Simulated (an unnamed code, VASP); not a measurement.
Fe in VASP and in the unnamed code

```
Fe
1.0
    -1.34982    1.34982    1.34982
     1.34982   -1.34982    1.34982
     1.34982    1.34982   -1.34982
Fe
1
Direct
  0.00000 0.00000 0.00000
```

Alike in both runs: task single point; functional LDA; k mesh 16 × 16 × 16; no spin polarisation.

|  | VASP | unnamed code |
| --- | --- | --- |
| version | VASP 6.6.1 | unnamed code |
| potentials or method | VASP PAW LDA potentials, release 64 (Fe), cutoff 600 eV | plane waves (420 eV) with PAW, scalar-relativistic |
| occupations | methfessel-paxton of order 1, width 0.3 eV | cold, width 0.3 eV |
| valence electrons in the cell | 8 | 16 |

The unnamed code gave:

```
pressure (GPa) : -0.8
```

Problem. Estimate VASP's values.

Solution. Pressure (GPa): -1.3.

LDA's correlation is that of Perdew and Zunger in VASP and of Perdew and Wang (1992) in the unnamed code. VASP's potentials hold 8 valence electrons a cell and the unnamed code's 16, so a difference there can come from the potentials and not from the codes.

Run times:

|  | VASP | unnamed code |
| --- | --- | --- |
| wall time | not given | 0.63 s |
| run on | 1 core | 2 threads |
| processor | AMD EPYC 9R45 (Zen 5) | Arm Neoverse V2 |
| launch command | `mpirun -np 1 vasp_std > vasp.out` | `dft run input.yaml --threads 2 --pin off --max-ram 5120MiB --backend cpu --events-out ev --progress --plain --runs-dir out` |

Each run was timed once on a host shared with other jobs, which can slow it. A time includes anything else that the run computed. The unnamed code was a development build.
